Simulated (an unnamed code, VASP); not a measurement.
## One calculation of CoBr3, two programs

INCAR

```
PREC = Accurate ; ENCUT = 520
EDIFF = 1E-6 ; ISMEAR = 0
SIGMA = 0.05 ; LREAL = False
LASPH = True ; NELM = 150
ALGO = Normal ; ISIF = 2
LWAVE = False ; LCHARG = False
ISPIN = 2 ; MAGMOM = 2.72 -0.1 -0.1 -0.1
LORBIT = 11 ; LMAXMIX = 4
LDAU = True ; LDAUTYPE = 2
LDAUL = 2 -1 ; LDAUU = 3.3 0
LDAUJ = 0 0 ; LDAUPRINT = 1
GGA = PE ; NBANDS = 27
```

Contents of KPOINTS:

```
Automatic mesh
0
Gamma
  6 6 6
```

POSCAR

```
CoBr3
1.0
    5.0496084900      0.0000000000      0.0000000000
    0.0000000000      5.0496084900      0.0000000000
    0.0000000000      0.0000000000      5.0496084900
Co Br
1 3
Direct
    0.0000000000      0.0000000000      0.0000000000
    0.5000000000      0.0000000000      0.0000000000
    0.0000000000      0.0000000000      0.5000000000
    0.0000000000      0.5000000000      0.0000000000
```

Input for the unnamed code:

```yaml
crystal:
  lattice:
    - [5.04960849, 0.0, 0.0]
    - [0.0, 5.04960849, 0.0]
    - [0.0, 0.0, 5.04960849]
  atoms:
    - { symbol: Co, position: [0.0, 0.0, 0.0], spin: 2.75 }
    - { symbol: Br, position: [0.5, 0.0, 0.0] }
    - { symbol: Br, position: [0.0, 0.0, 0.5] }
    - { symbol: Br, position: [0.0, 0.5, 0.0] }
basis:
  ecutwfc: 420
  ecutrho_ratio: 4
kpoints:
  mp_grid: { grid: [6, 6, 6] }
hamiltonian:
  xc: pbe
  hubbard:
    sites:
      - { species: Co, l: d, u_eff: 3.3, starting_ns: start.occupation_matrices }
    ns_hold: { iters: 6 }
scf:
  occupations: { method: gaussian, width: 0.05 }
  lower_state_search: "off"
output:
  forces: true
  stress: true
  eigenvalues: true
  populations: true
  hubbard: { sites: [{ species: Co, l: d }] }
magnetization:
  spin_polarized: true
```

Alike in both runs: task single point; functional PBE; k mesh 6 × 6 × 6; occupations gaussian, width 0.05 eV; collinear spin; Hubbard terms Co d U = 3.3 eV.

|  | VASP | unnamed code |
| --- | --- | --- |
| version | VASP 6.6.1 | unnamed code |
| potentials or method | VASP PAW PBE potentials, release 64 (Co, Br) | scalar-relativistic, plane waves, PAW |
| plane-wave cutoff (eV) | 520 | 420 |
| valence electrons in the cell | 30 | 38 |

The unnamed code gave:

```
gap on the k mesh at the Fermi level (eV)                     : none
pressure (GPa)                                                : 1.1
net moment per atom (μB)                                      : 0.55
size of the moment on the site where the two differ most (μB) : 2.47
```

Q: Estimate VASP's values.

A: gap on the k mesh at the Fermi level (eV): none; pressure (GPa): -0.2; net moment per atom (μB): 0.65; size of the moment on the site where the two differ most (μB): 2.16.

Site moments also hang on the region over which each program counts them. The programs project onto different local orbitals, so the same U acts differently, and such runs can settle in different states. A gap of «none» marks a metal or a gap that the smearing closes. VASP's potentials hold 30 valence electrons a cell and the unnamed code's 38, so a difference there can come from the potentials and not from the codes. The unnamed code's warnings: filled band counts differ across k points, symmetry narrowed by occupation matrices.

Time and hardware:

|  | unnamed code | VASP |
| --- | --- | --- |
| wall time | 29 s | not given |
| run on | 2 threads | 1 core |
| processor | Arm Neoverse V2 | AMD EPYC 9R14 (Zen 4) |
| launch command | `dft run input.yaml --threads 2 --pin off --max-ram 2662MiB --backend cpu --events-out ev --progress --plain --runs-dir out` | `mpirun -np 1 vasp_std > vasp.out` |

Each run was timed once on a host shared with other jobs, which can slow it. A time includes anything else that the run computed. The unnamed code was a development build.
